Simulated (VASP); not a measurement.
# Sn (Fd-3m) in VASP: relaxation of cell and atoms with PBE

Aim: the relaxation of cell and atoms of Sn with PBE.

All numbers are computed with VASP 6.6.1; they aren't measurements. Logs are shortened: lines on timing, memory, paths and dates and some standing lists are left out, and cuts for length are marked.

## 1. The cell of the first run

Symmetry: Fd-3m, No. 227, cubic system. Conventional cell: a = 6.354 Å, b = 6.354 Å, c = 6.354 Å, α = 90.00°, β = 90.00°, γ = 90.00°. Sn (site symmetry -43m) has 4 Sn at 2.75 Å within 3.6 Å.

This isn't the form of Sn at room conditions, which is tetragonal (white tin).

## 2. Relaxation of cell and atoms, PBE

The input, INCAR:

```
PREC = Accurate ; ENCUT = 600
EDIFF = 1E-7 ; ISMEAR = 0
SIGMA = 0.1 ; LREAL = F
LASPH = T ; NELM = 100
ALGO = Normal ; ISIF = 3
LWAVE = F ; LCHARG = F
GGA = PE ; IBRION = 2
NSW = 80 ; EDIFFG = -0.01
```

The input, KPOINTS:

```
Automatic mesh
0
Gamma
  12 12 12
```

The input, POSCAR:

```
Sn
1.0
    0.0000000000      3.1769378486      3.1769378486
    3.1769378486      0.0000000000      3.1769378486
    3.1769378486      3.1769378486      0.0000000000
Sn
2
Direct
    0.2500000000      0.2500000000      0.2500000000
    0.0000000000      0.0000000000      0.0000000000
```

Potentials or basis: VASP PAW PBE potentials, release 64 (Sn_d).

Launch:

```console
> cat potpaw_PBE.64/Sn_d/POTCAR > POTCAR
> mpirun -np 1 vasp_std > vasp.out
```

OUTCAR:

```text
PREC = Accurate
   ENCUT = 600
   EDIFF = 1E-7
   ISMEAR = 0
   LREAL = F
   LASPH = T
   NELM = 100
   ISIF = 3
   GGA = PE
   IBRION = 2
   NSW = 80
   EDIFFG = -0.01

 ion  position               nearest neighbor table
   1  0.250  0.250  0.250-   2 2.75   2 2.75   2 2.75   2 2.75
   2  0.000  0.000  0.000-   1 2.75   1 2.75   1 2.75   1 2.75

  LATTYP: Found a face centered cubic cell.
 ALAT       =     6.3538756972

  Lattice vectors:

 A1 = (   0.0000000000,   3.1769378486,   3.1769378486)
 A2 = (   3.1769378486,   0.0000000000,   3.1769378486)
 A3 = (   3.1769378486,   3.1769378486,   0.0000000000)

Analysis of symmetry for initial positions (statically):
=====================================================================
 Subroutine PRICEL returns:
 Original cell was already a primitive cell.

 Routine SETGRP: Setting up the symmetry group for a
 face centered cubic supercell.

 Subroutine GETGRP returns: Found 48 space group operations
 (whereof 24 operations were pure point group operations)
 out of a pool of 48 trial point group operations.

The static configuration has the point symmetry T_d .
 The point group associated with its full space group is O_h .

Analysis of symmetry for dynamics (positions and initial velocities):
=====================================================================
 Subroutine PRICEL returns:
 Original cell was already a primitive cell.

 Routine SETGRP: Setting up the symmetry group for a
 face centered cubic supercell.

 Subroutine GETGRP returns: Found 48 space group operations
 (whereof 24 operations were pure point group operations)
 out of a pool of 48 trial point group operations.

The dynamic configuration has the point symmetry T_d .
 The point group associated with its full space group is O_h .

 Subroutine INISYM returns: Found 48 space group operations
 (whereof 24 operations are pure point group operations),
 and found     1 'primitive' translations

----------------------------------------------------------------------------------------

                                     Primitive cell

  volume of cell :      64.1292

  direct lattice vectors                    reciprocal lattice vectors
     0.000000000  3.176937849  3.176937849    -0.157384256  0.157384256  0.157384256
     3.176937849  0.000000000  3.176937849     0.157384256 -0.157384256  0.157384256
     3.176937849  3.176937849  0.000000000     0.157384256  0.157384256 -0.157384256

  length of vectors
     4.492868592  4.492868592  4.492868592     0.272597528  0.272597528  0.272597528

  position of ions in fractional coordinates (direct lattice)
     0.250000000  0.250000000  0.250000000
     0.000000000  0.000000000  0.000000000

  ion indices of the primitive-cell ions
   primitive index   ion index
                 1           1
                 2           2

----------------------------------------------------------------------------------------

 KPOINTS: Automatic mesh

Automatic generation of k-mesh.
 Grid dimensions read from file:
 generate k-points for:   12   12   12

 Generating k-lattice:

  Cartesian coordinates                     Fractional coordinates (reciprocal lattice)
    -0.013115355  0.013115355  0.013115355     0.083333333  0.000000000  0.000000000
     0.013115355 -0.013115355  0.013115355     0.000000000  0.083333333  0.000000000
     0.013115355  0.013115355 -0.013115355     0.000000000  0.000000000  0.083333333

  Length of vectors
     0.022716461  0.022716461  0.022716461

  Shift w.r.t. Gamma in fractional coordinates (k-lattice)
     0.000000000  0.000000000  0.000000000

 Subroutine IBZKPT returns following result:
 ===========================================

 Found     72 irreducible k-points:

 Following reciprocal coordinates:
            Coordinates               Weight
  0.000000  0.000000  0.000000      1.000000
  0.083333  0.000000  0.000000      8.000000
  0.166667  0.000000  0.000000      8.000000
  0.250000  0.000000  0.000000      8.000000
  0.333333  0.000000  0.000000      8.000000
  0.416667  0.000000  0.000000      8.000000
[... 16 lines left out ...]
  0.500000  0.166667  0.000000     24.000000
 -0.416667  0.166667  0.000000     24.000000
 [... further k-points ...]
   k-points           NKPTS =     72   k-points in BZ     NKDIM =     72   number of bands    NBANDS=     18
   number of dos      NEDOS =    301   number of ions     NIONS =      2
   total plane-waves  NPLWV =  46656
   dimension x,y,z NGX =    36 NGY =   36 NGZ =   36
   dimension x,y,z NGXF=    72 NGYF=   72 NGZF=   72
   ions per type =               2
   NGX,Y,Z   is equivalent  to a cutoff of  13.32, 13.32, 13.32 a.u.
   NGXF,Y,Z  is equivalent  to a cutoff of  26.64, 26.64, 26.64 a.u.
 SYSTEM =  unknown system
   PREC   = accura    normal or accurate (medium, high low for compatibility)
   ISTART =      0    job   : 0-new  1-cont  2-samecut
   ICHARG =      2    charge: 1-file 2-atom 10-const
   ISPIN  =      1    spin polarized calculation?
   LNONCOLLINEAR =      F non collinear calculations
   LSORBIT =      F    spin-orbit coupling
   LASPH  =      T    aspherical Exc in radial PAW
   ENCUT  =  600.0 eV  44.10 Ry    6.64 a.u.   8.97  8.97  8.97*2*pi/ulx,y,z
   NELM   =    100;   NELMIN=  2; NELMDL= -5     # of ELM steps
   EDIFF  = 0.1E-06   stopping-criterion for ELM
   LREAL  =      F    real-space projection
   EDIFFG = -.1E-01   stopping-criterion for IOM
   NSW    =     80    number of steps for IOM
   IBRION =      2    ionic relax: 0-MD 1-quasi-New 2-CG
   NFREE  =      1    steps in history (QN), initial steepest desc. (CG)
   ISIF   =      3    stress and relaxation
   ISYM   =      2    0-nonsym 1-usesym 2-fastsym
   POTIM  = 0.5000    time-step for ionic-motion
   TEBEG  =    0.0;   TEEND  =   0.0 temperature during run
   PSTRESS=    0.0 pullay stress
   NELECT =      28.0000    total number of electrons
   NUPDOWN=      -1.0000    fix difference up-down
   EMIN   =  10.00;   EMAX   =-10.00  energy-range for DOS
   EFERMI =   0.00;   METHOD = LEGACY
   ISMEAR =     0;   SIGMA  =   0.10  broadening in eV -4-tet -1-fermi 0-gaus
   EFERMI_NEDOS =   21; number of points for ismear=-14 and -15
   IALGO  =     38    algorithm
   IMIX   =      4    mixing-type and parameters
     AMIX     =   0.40;   BMIX     =  1.00
     AMIX_MAG =   1.60;   BMIX_MAG =  1.00
  volume/ion in A,a.u.               =      32.06       216.38
  Fermi-wavevector in a.u.,A,eV,Ry     =   1.241963  2.346970 20.986620  1.542473
  Thomas-Fermi vector in A             =   2.376338
   LORBIT       =      0    0 simple, 1 ext, 2 COOP (PROOUT), +10 PAW based schemes
   GGA     = PE    functional components
   LHFCALC =     F    Hartree Fock is set to
   AEXX    =    0.0000 exact exchange contribution
   IVDW    =     0    specifies the selected vdW correction
   LEPSILON=     F    determine dielectric tensor
   LRPA    =     F    only Hartree local field effects (RPA)
 conjugate gradient relaxation of ions
 non-spin polarized calculation
 Gauss-broadening in eV      SIGMA  =   0.10
  energy-cutoff  :      600.00
  volume of cell :       64.13
 maximum number of plane-waves:      2164
   NGX = 17   NGY = 17   NGZ = 17

--------------------------------------- Ionic step        1  -------------------------------------------

 number of electron      28.0000003 magnetization

 Free energy of the ion-electron system (eV)
  ---------------------------------------------------
  ext. energy  EPLUGINS =         0.00000000
  ---------------------------------------------------
  free energy    TOTEN  =        -7.51244560 eV

  energy without entropy =       -7.51203114  energy(sigma->0) =       -7.51223837

 E-fermi :   6.4079     XC(G=0):  -9.1572

 val. band max:        6.2690498410   @ k =   0.0833   0.0000   0.0000
 cond. band min:       6.4265015982   @ k =   0.0000   0.0000   0.0000
 fundamental gap:      0.1574517573
 Fermi energy:         6.4079364878

 k-point     1 :       0.0000    0.0000    0.0000
  band No.  band energies     occupation
      1     -15.4865      2.00000
      2     -15.4865      2.00000
      3     -15.4865      2.00000
      4     -15.4176      2.00000
      5     -15.4176      2.00000
      6     -15.0526      2.00000
[... 10 lines left out ...]
     17       8.5032      0.00000
     18       8.5032      0.00000

 k-point     2 :       0.0833    0.0000    0.0000
  band No.  band energies     occupation
      1     -15.4932      2.00000
      2     -15.4932      2.00000
      3     -15.4845      2.00000
      4     -15.4083      2.00000
      5     -15.4083      2.00000
      6     -15.0663      2.00000
[... 10 lines left out ...]
     17       8.7017      0.00000
     18       8.8629      0.00000

 k-point     3 :       0.1667    0.0000    0.0000
  band No.  band energies     occupation
      1     -15.5059      2.00000
      2     -15.5059      2.00000
      3     -15.4792      2.00000
      4     -15.3891      2.00000
      5     -15.3891      2.00000
      6     -15.0850      2.00000
[... 566 lines left out ...]
  FORCE on cell =-STRESS in cart. coord.  units (eV):
  Direction    XX          YY          ZZ          XY          YZ          ZX
  --------------------------------------------------------------------------------------
  -------------------------------------------------------------------------------------
  Total       -0.0211250     -0.0211250     -0.0211250      0.0000000      0.0000000     -0.0000000
  in kB       -0.4590286     -0.4590286     -0.4590286      0.0000000      0.0000000     -0.0000000
  external PRESSURE =      -0.4590286 kB  Pullay stress =       0.0000000 kB

 VOLUME and BASIS-vectors are now :
 -----------------------------------------------------------------------------
  energy-cutoff  :      600.00
  volume of cell :       73.73
      direct lattice vectors                 reciprocal lattice vectors
    -0.000000000  3.328224611  3.328224611    -0.150230245  0.150230245  0.150230245
     3.328224611  0.000000000  3.328224611     0.150230245 -0.150230245  0.150230245
     3.328224611  3.328224611  0.000000000     0.150230245  0.150230245 -0.150230245

 POSITION                                       TOTAL-FORCE (eV/Angst)
 -----------------------------------------------------------------------------------
      1.66411      1.66411      1.66411        -0.000000      0.000000     -0.000000
     -0.00000      3.32822      3.32822         0.000000     -0.000000      0.000000
 -----------------------------------------------------------------------------------
    total drift:                               -0.000000     -0.000000      0.000000

  FREE ENERGIE OF THE ION-ELECTRON SYSTEM (eV)
  ---------------------------------------------------
  free  energy   TOTEN  =        -7.6915750527 eV

  energy  without entropy=       -7.6902763289  energy(sigma->0) =       -7.69092569

--------------------------------------- Ionic step        5  -------------------------------------------

 number of electron      28.0000007 magnetization

 Free energy of the ion-electron system (eV)
  ---------------------------------------------------
  ext. energy  EPLUGINS =         0.00000000
  ---------------------------------------------------
  free energy    TOTEN  =        -7.69159588 eV

  energy without entropy =       -7.69029817  energy(sigma->0) =       -7.69094702

 E-fermi :   4.8571     XC(G=0):  -8.5535

 val. band max:        4.8420936072   @ k =   0.0833   0.0000   0.0000
 cond. band min:       4.9034539346   @ k =   0.3333   0.0000   0.0000
 fundamental gap:      0.0613603273
 Fermi energy:         4.8571287887

 k-point     1 :       0.0000    0.0000    0.0000
  band No.  band energies     occupation
      1     -16.6729      2.00000
      2     -16.6729      2.00000
      3     -16.6729      2.00000
      4     -16.6229      2.00000
      5     -16.6229      2.00000
      6     -16.3700      2.00000
[... 10 lines left out ...]
     17       7.0282      0.00000
     18       7.0282      0.00000

 k-point     2 :       0.0833    0.0000    0.0000
  band No.  band energies     occupation
      1     -16.6773      2.00000
      2     -16.6773      2.00000
      3     -16.6714      2.00000
      4     -16.6168      2.00000
      5     -16.6168      2.00000
      6     -16.3836      2.00000
[... 10 lines left out ...]
     17       7.1916      0.00000
     18       7.2702      0.00000

 k-point     3 :       0.1667    0.0000    0.0000
  band No.  band energies     occupation
      1     -16.6858      2.00000
      2     -16.6858      2.00000
      3     -16.6673      2.00000
      4     -16.6041      2.00000
      5     -16.6041      2.00000
      6     -16.3975      2.00000
[... 458 lines left out ...]
  FORCE on cell =-STRESS in cart. coord.  units (eV):
  Direction    XX          YY          ZZ          XY          YZ          ZX
  --------------------------------------------------------------------------------------
  -------------------------------------------------------------------------------------
  Total       -0.0037652     -0.0037652     -0.0037652     -0.0000000      0.0000000     -0.0000000
  in kB       -0.0819332     -0.0819332     -0.0819332     -0.0000000      0.0000000     -0.0000000
  external PRESSURE =      -0.0819332 kB  Pullay stress =       0.0000000 kB

 VOLUME and BASIS-vectors are now :
 -----------------------------------------------------------------------------
  energy-cutoff  :      600.00
  volume of cell :       73.63
      direct lattice vectors                 reciprocal lattice vectors
     0.000000000  3.326626498  3.326626498    -0.150302416  0.150302416  0.150302416
     3.326626498  0.000000000  3.326626498     0.150302416 -0.150302416  0.150302416
     3.326626498  3.326626498  0.000000000     0.150302416  0.150302416 -0.150302416

 POSITION                                       TOTAL-FORCE (eV/Angst)
 -----------------------------------------------------------------------------------
      1.66331      1.66331      1.66331         0.000000      0.000000     -0.000000
      0.00000      0.00000      0.00000        -0.000000     -0.000000      0.000000
 -----------------------------------------------------------------------------------
    total drift:                                0.000000      0.000000      0.000000

  FREE ENERGIE OF THE ION-ELECTRON SYSTEM (eV)
  ---------------------------------------------------
  free  energy   TOTEN  =        -7.6915958784 eV

  energy  without entropy=       -7.6902981671  energy(sigma->0) =       -7.69094702

 reached required accuracy - stopping structural energy minimisation
```

It took 3.5 min on 1 thread of AMD EPYC 9R45 (Zen 5), shared host; peak memory 0.23 GiB.

What came out:

```yaml
Free_energy: -7.6916 eV
Relaxed_volume: 36.81 Å³/atom
Relaxed_cell: a = 4.705 Å, b = 4.705 Å, c = 4.705 Å, α = 60.00°, β = 60.00°, γ = 60.00°
Space_group_after_relaxing_to_0.1_Å: Fd-3m (No. 227)
Energy_gained_by_relaxing: 89.6 meV/atom
Ionic_steps: 5
Pressure_after_relaxing: 0.0 GPa
Band_gap_on_the_k_mesh: zero (bands 14 and 15 overlap by 0.23 eV)
```

The path:
```
step  energy change (eV)  largest force (eV/Å)  pressure (GPa)  volume (Å³)
   1              0.0000                0.0000            6.93        64.13
   2             -0.1543                0.0000           -1.77        77.89
   3             -0.1791                0.0000            0.04        73.54
   4             -0.1791                0.0000           -0.05        73.73
   5             -0.1792                0.0000           -0.01        73.63
```

Final structure:
```cif
data_structure
_symmetry_space_group_name_H-M 'P 1'
_symmetry_Int_Tables_number 1
_cell_length_a 4.7046
_cell_length_b 4.7046
_cell_length_c 4.7046
_cell_angle_alpha 60.000
_cell_angle_beta 60.000
_cell_angle_gamma 60.000
_cell_volume 73.63
loop_
_atom_site_label
_atom_site_type_symbol
_atom_site_fract_x
_atom_site_fract_y
_atom_site_fract_z
_atom_site_occupancy
Sn1 Sn 0.25000 0.25000 0.25000 1
Sn2 Sn 0.00000 0.00000 0.00000 1
```

Caveat: spin-orbit coupling is left out, which moves the levels of the heavy elements.
